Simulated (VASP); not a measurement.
# Nb (Im-3m) in VASP: single point with PBE

Aim: the single point of Nb with PBE.

Program: VASP 6.6.1. These are calculated values, not measurements. Logs are shortened: lines on timing, memory, paths and dates and some standing lists are left out, and cuts for length are marked.

### Step 1. The cell of the first run

It takes space group Im-3m (No. 229, cubic). Conventional cell: a = 3.353 Å, b = 3.353 Å, c = 3.353 Å, α = 90.00°, β = 90.00°, γ = 90.00°. Within 3.8 Å of Nb (site symmetry m-3m) lie 14 Nb at 2.90 to 3.35 Å.

### Step 2. Single point, PBE (volume scaled by 1.04)

The input, INCAR:

```
SYSTEM = Nb
ALGO = Normal
EDIFF = 1E-7
ENCUT = 520
GGA = PE
ISIF = 2
ISMEAR = -1
LASPH = .True.
LCHARG = .True.
LELF = .True.
LREAL = .False.
LVHAR = .True.
LWAVE = .False.
NBANDS = 12
NELM = 80
PREC = Accurate
SIGMA = 0.08
```

The input, KPOINTS:

```
k-points
0
Gamma
  16 16 16
  0 0 0
```

The input, POSCAR:

```
Nb
1.0
   -1.6766574558      1.6766574558      1.6766574558
    1.6766574558     -1.6766574558      1.6766574558
    1.6766574558      1.6766574558     -1.6766574558
Nb
1
Direct
    0.0000000000      0.0000000000      0.0000000000
```

Potentials or basis: VASP PAW PBE potentials, release 64 (Nb_sv).

Started as:

```bash
> cat potpaw_PBE.64/Nb_sv/POTCAR > POTCAR
> mpirun -np 1 vasp_std > vasp.out
```

OUTCAR:

```text
SYSTEM = Nb
   EDIFF = 1E-7
   ENCUT = 520
   GGA = PE
   ISIF = 2
   ISMEAR = -1
   LASPH = .True.
   LREAL = .False.
   NELM = 80
   PREC = Accurate

 ion  position               nearest neighbor table
   1  0.000  0.000  0.000-

  LATTYP: Found a body centered cubic cell.
 ALAT       =     3.3533149116

  Lattice vectors:

 A1 = (  -1.6766574558,   1.6766574558,   1.6766574558)
 A2 = (   1.6766574558,  -1.6766574558,   1.6766574558)
 A3 = (   1.6766574558,   1.6766574558,  -1.6766574558)

Analysis of symmetry for initial positions (statically):
=====================================================================
 Subroutine PRICEL returns:
 Original cell was already a primitive cell.

 Routine SETGRP: Setting up the symmetry group for a
 body centered cubic supercell.

 Subroutine GETGRP returns: Found 48 space group operations
 (whereof 48 operations were pure point group operations)
 out of a pool of 48 trial point group operations.

The static configuration has the point symmetry O_h .

Analysis of symmetry for dynamics (positions and initial velocities):
=====================================================================
 Subroutine PRICEL returns:
 Original cell was already a primitive cell.

 Routine SETGRP: Setting up the symmetry group for a
 body centered cubic supercell.

 Subroutine GETGRP returns: Found 48 space group operations
 (whereof 48 operations were pure point group operations)
 out of a pool of 48 trial point group operations.

The dynamic configuration has the point symmetry O_h .

 Subroutine INISYM returns: Found 48 space group operations
 (whereof 48 operations are pure point group operations),
 and found     1 'primitive' translations

----------------------------------------------------------------------------------------

                                     Primitive cell

  volume of cell :      18.8535

  direct lattice vectors                    reciprocal lattice vectors
    -1.676657456  1.676657456  1.676657456     0.000000000  0.298212374  0.298212374
     1.676657456 -1.676657456  1.676657456     0.298212374  0.000000000  0.298212374
     1.676657456  1.676657456 -1.676657456     0.298212374  0.298212374  0.000000000

  length of vectors
     2.904055900  2.904055900  2.904055900     0.421735984  0.421735984  0.421735984

  position of ions in fractional coordinates (direct lattice)
     0.000000000  0.000000000  0.000000000

  ion indices of the primitive-cell ions
   primitive index   ion index
                 1           1

----------------------------------------------------------------------------------------

 KPOINTS: k-points

Automatic generation of k-mesh.
 Grid dimensions read from file:
 generate k-points for:   16   16   16

 Generating k-lattice:

  Cartesian coordinates                     Fractional coordinates (reciprocal lattice)
     0.000000000  0.018638273  0.018638273     0.062500000  0.000000000  0.000000000
     0.018638273  0.000000000  0.018638273     0.000000000  0.062500000  0.000000000
     0.018638273  0.018638273  0.000000000     0.000000000  0.000000000  0.062500000

  Length of vectors
     0.026358499  0.026358499  0.026358499

  Shift w.r.t. Gamma in fractional coordinates (k-lattice)
     0.000000000  0.000000000  0.000000000

 Subroutine IBZKPT returns following result:
 ===========================================

 Found    145 irreducible k-points:

 Following reciprocal coordinates:
            Coordinates               Weight
  0.000000  0.000000  0.000000      1.000000
  0.062500  0.000000  0.000000     12.000000
  0.125000  0.000000  0.000000     12.000000
  0.187500  0.000000  0.000000     12.000000
  0.250000  0.000000  0.000000     12.000000
  0.312500  0.000000  0.000000     12.000000
[... 16 lines left out ...]
  0.187500  0.187500  0.000000     24.000000
  0.250000  0.187500  0.000000     48.000000
 [... further k-points ...]
   k-points           NKPTS =    145   k-points in BZ     NKDIM =    145   number of bands    NBANDS=     12
   number of dos      NEDOS =    301   number of ions     NIONS =      1
   total plane-waves  NPLWV =  13824
   dimension x,y,z NGX =    24 NGY =   24 NGZ =   24
   dimension x,y,z NGXF=    48 NGYF=   48 NGZF=   48
   ions per type =               1
   NGX,Y,Z   is equivalent  to a cutoff of  13.74, 13.74, 13.74 a.u.
   NGXF,Y,Z  is equivalent  to a cutoff of  27.48, 27.48, 27.48 a.u.
 SYSTEM =  Nb
   PREC   = accura    normal or accurate (medium, high low for compatibility)
   ISTART =      0    job   : 0-new  1-cont  2-samecut
   ICHARG =      2    charge: 1-file 2-atom 10-const
   ISPIN  =      1    spin polarized calculation?
   LNONCOLLINEAR =      F non collinear calculations
   LSORBIT =      F    spin-orbit coupling
   LASPH  =      T    aspherical Exc in radial PAW
   ENCUT  =  520.0 eV  38.22 Ry    6.18 a.u.   5.40  5.40  5.40*2*pi/ulx,y,z
   NELM   =     80;   NELMIN=  2; NELMDL= -5     # of ELM steps
   EDIFF  = 0.1E-06   stopping-criterion for ELM
   LREAL  =      F    real-space projection
   EDIFFG = 0.1E-05   stopping-criterion for IOM
   NSW    =      0    number of steps for IOM
   IBRION =     -1    ionic relax: 0-MD 1-quasi-New 2-CG
   NFREE  =      0    steps in history (QN), initial steepest desc. (CG)
   ISIF   =      2    stress and relaxation
   ISYM   =      2    0-nonsym 1-usesym 2-fastsym
   POTIM  = 0.5000    time-step for ionic-motion
   TEBEG  =    0.0;   TEEND  =   0.0 temperature during run
   PSTRESS=    0.0 pullay stress
   NELECT =      13.0000    total number of electrons
   NUPDOWN=      -1.0000    fix difference up-down
   EMIN   =  10.00;   EMAX   =-10.00  energy-range for DOS
   EFERMI =   0.00;   METHOD = LEGACY
   ISMEAR =    -1;   SIGMA  =   0.08  broadening in eV -4-tet -1-fermi 0-gaus
   EFERMI_NEDOS =   21; number of points for ismear=-14 and -15
   IALGO  =     38    algorithm
   IMIX   =      4    mixing-type and parameters
     AMIX     =   0.40;   BMIX     =  1.00
     AMIX_MAG =   1.60;   BMIX_MAG =  1.00
  volume/ion in A,a.u.               =      18.85       127.23
  Fermi-wavevector in a.u.,A,eV,Ry     =   1.446300  2.733110 28.460430  2.091783
  Thomas-Fermi vector in A             =   2.564384
   LORBIT       =      0    0 simple, 1 ext, 2 COOP (PROOUT), +10 PAW based schemes
   GGA     = PE    functional components
   LHFCALC =     F    Hartree Fock is set to
   AEXX    =    0.0000 exact exchange contribution
   IVDW    =     0    specifies the selected vdW correction
   LEPSILON=     F    determine dielectric tensor
   LRPA    =     F    only Hartree local field effects (RPA)
 non-spin polarized calculation
  energy-cutoff  :      520.00
  volume of cell :       18.85
 maximum number of plane-waves:       532
 NGX is ok and might be reduce to    24
   NGX = 11   NGY = 11   NGZ = 11

 number of electron      12.9999999 magnetization

 Free energy of the ion-electron system (eV)
  ---------------------------------------------------
  ext. energy  EPLUGINS =         0.00000000
  ---------------------------------------------------
  free energy    TOTEN  =       -10.21756158 eV

  energy without entropy =      -10.18460784  energy(sigma->0) =      -10.20108471

 E-fermi :  10.5693     XC(G=0): -12.2651

 val. band max:       10.5647747496   @ k =  -0.2500   0.3125   0.1250
 cond. band min:      10.5880180871   @ k =   0.1250   0.0000   0.0000
 fundamental gap:      0.0232433375
 Fermi energy:        10.5692860873

 k-point     1 :       0.0000    0.0000    0.0000
  band No.  band energies     occupation
      1     -43.8727      2.00000
      2     -19.2611      2.00000
      3     -19.2611      2.00000
      4     -19.2611      2.00000
      5       4.6978      2.00000
      6      10.9333      0.02092
      7      10.9333      0.02092
      8      10.9333      0.02092
      9      13.6936      0.00000
     10      13.6936      0.00000
     11      24.6431      0.00000
     12      24.6431      0.00000

 k-point     2 :       0.0625    0.0000    0.0000
  band No.  band energies     occupation
      1     -43.8651      2.00000
      2     -19.3090      2.00000
      3     -19.2758      2.00000
      4     -19.2614      2.00000
      5       4.8513      2.00000
      6      10.8403      0.06536
      7      10.9115      0.02739
      8      11.0787      0.00343
      9      13.5528      0.00000
     10      13.6946      0.00000
     11      24.7655      0.00000
     12      24.9088      0.00000

 k-point     3 :       0.1250    0.0000    0.0000
  band No.  band energies     occupation
      1     -43.8433      2.00000
      2     -19.4439      2.00000
      3     -19.3174      2.00000
      4     -19.2624      2.00000
      5       5.2874      2.00000
      6      10.5880      0.88346
      7      10.8136      0.09013
      8      11.5078      0.00002
      9      13.2754      0.00000
     10      13.7061      0.00000
     11      25.0387      0.00000
     12      25.6733      0.00000
[... 286 lines left out ...]
 k-point    23 :       0.1875    0.1875    0.0000
  band No.  band energies     occupation
      1     -43.7236      2.00000
      2     -20.0651      2.00000
      3     -19.5432      2.00000
      4     -19.3467      2.00000
      5       7.5620      2.00000
      6       9.5826      1.99999
      7       9.9366      1.99926
      8      12.9455      0.00000
      9      14.2860      0.00000
     10      14.8935      0.00000
     11      24.2012      0.00000
     12      25.5024      0.00000

 k-point    24 :       0.2500    0.1875    0.0000
  band No.  band energies     occupation
      1     -43.6927      2.00000
      2     -20.1827      2.00000
      3     -19.6412      2.00000
      4     -19.3623      2.00000
      5       7.9072      2.00000
      6       9.3632      2.00000
      7      10.1179      1.99294
      8      13.1527      0.00000
      9      14.3911      0.00000
     10      16.1462      0.00000
     11      23.1277      0.00000
     12      24.6959      0.00000

 [... further k-points ...]
[... 5 lines left out ...]
  --------------------------------------------------------------------------------------
  -------------------------------------------------------------------------------------
  Total       -0.7607857     -0.7607857     -0.7607857      0.0000000      0.0000000     -0.0000000
  in kB      -64.6516939    -64.6516939    -64.6516939      0.0000000      0.0000000     -0.0000000
  external PRESSURE =     -64.6516939 kB  Pullay stress =       0.0000000 kB

 VOLUME and BASIS-vectors are now :
 -----------------------------------------------------------------------------
  energy-cutoff  :      520.00
  volume of cell :       18.85
      direct lattice vectors                 reciprocal lattice vectors
    -1.676657456  1.676657456  1.676657456     0.000000000  0.298212374  0.298212374
     1.676657456 -1.676657456  1.676657456     0.298212374  0.000000000  0.298212374
     1.676657456  1.676657456 -1.676657456     0.298212374  0.298212374  0.000000000

 POSITION                                       TOTAL-FORCE (eV/Angst)
 -----------------------------------------------------------------------------------
      0.00000      0.00000      0.00000        -0.000000      0.000000      0.000000
 -----------------------------------------------------------------------------------
    total drift:                                0.000000      0.000000      0.000000

  FREE ENERGIE OF THE ION-ELECTRON SYSTEM (eV)
  ---------------------------------------------------
  free  energy   TOTEN  =       -10.2175615840 eV

  energy  without entropy=      -10.1846078376  energy(sigma->0) =      -10.20108471
```

Wall time 48 s (1 thread of Intel Xeon 8259CL, shared host); peak memory 0.16 GiB.

What came out:

| Item | Value |
| --- | --- |
| Free energy | -10.2176 eV |
| Pressure | -6.5 GPa |
